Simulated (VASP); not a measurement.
A run of VASP 6.6.1:

Contents of INCAR:

```
SYSTEM = BAs
PREC = Accurate ; ENCUT = 500
EDIFF = 1E-6 ; ISMEAR = -1
SIGMA = 0.01 ; LREAL = Auto
LASPH = .True. ; NELM = 120
ALGO = Normal ; ISIF = 2
LWAVE = .False. ; LCHARG = .True.
GGA = PE ; LELF = .True.
LVHAR = .True. ; NBANDS = 86
GGA_COMPAT = .False.
```

Contents of KPOINTS:

```
Automatic mesh
0
Gamma
  1 1 1
  0.25 0.25 0.25
```

The input POSCAR:

```
BAs
1.0
   -4.8093418000      4.8093418000     -4.8093418000
    4.8093418000      4.8093418000      4.8093418000
    4.8093418000     -4.8093418000     -4.8093418000
B As
16 16
Direct
    0.0000000000      0.0000000000      0.7500000000
    0.0000000000      0.2500000000      0.5000000000
    0.0000000000      0.5000000000      0.2500000000
    0.0000000000      0.7500000000      0.0000000000
    0.2500000000      0.0000000000      0.5000000000
    0.2500000000      0.2500000000      0.2500000000
    0.2500000000      0.5000000000      0.0000000000
    0.2500000000      0.7500000000      0.7500000000
    0.5000000000      0.0000000000      0.2500000000
    0.5000000000      0.2500000000      0.0000000000
    0.5000000000      0.5000000000      0.7500000000
    0.5000000000      0.7500000000      0.5000000000
    0.7500000000      0.0000000000      0.0000000000
    0.7500000000      0.2500000000      0.7500000000
    0.7500000000      0.5000000000      0.5000000000
    0.7500000000      0.7500000000      0.2500000000
    0.0000000000      0.0000000000      0.0000000000
    0.0000000000      0.2500000000      0.7500000000
    0.0000000000      0.5000000000      0.5000000000
    0.0000000000      0.7500000000      0.2500000000
    0.2500000000      0.0000000000      0.7500000000
    0.2500000000      0.2500000000      0.5000000000
    0.2500000000      0.5000000000      0.2500000000
    0.2500000000      0.7500000000      0.0000000000
    0.5000000000      0.0000000000      0.5000000000
    0.5000000000      0.2500000000      0.2500000000
    0.5000000000      0.5000000000      0.0000000000
    0.5000000000      0.7500000000      0.7500000000
    0.7500000000      0.0000000000      0.2500000000
    0.7500000000      0.2500000000      0.0000000000
    0.7500000000      0.5000000000      0.7500000000
    0.7500000000      0.7500000000      0.5000000000
```

Potentials or basis: VASP PAW PBE potentials, release 64 (B, As).

Launch:

```sh
$ cat potpaw_PBE.64/B/POTCAR potpaw_PBE.64/As/POTCAR > POTCAR
$ mpirun -np 1 vasp_std > vasp.out
```

Hardware: 1 thread of Intel(R) Xeon(R) Processor (Emerald Rapids) (shared host).

Task: Estimate the wall time of this run.

Result: Wall time 100 s on 1 thread of Intel(R) Xeon(R) Processor (Emerald Rapids) (shared host), peak memory 0.53 GiB. Counts: scf iterations 13, k points 1.
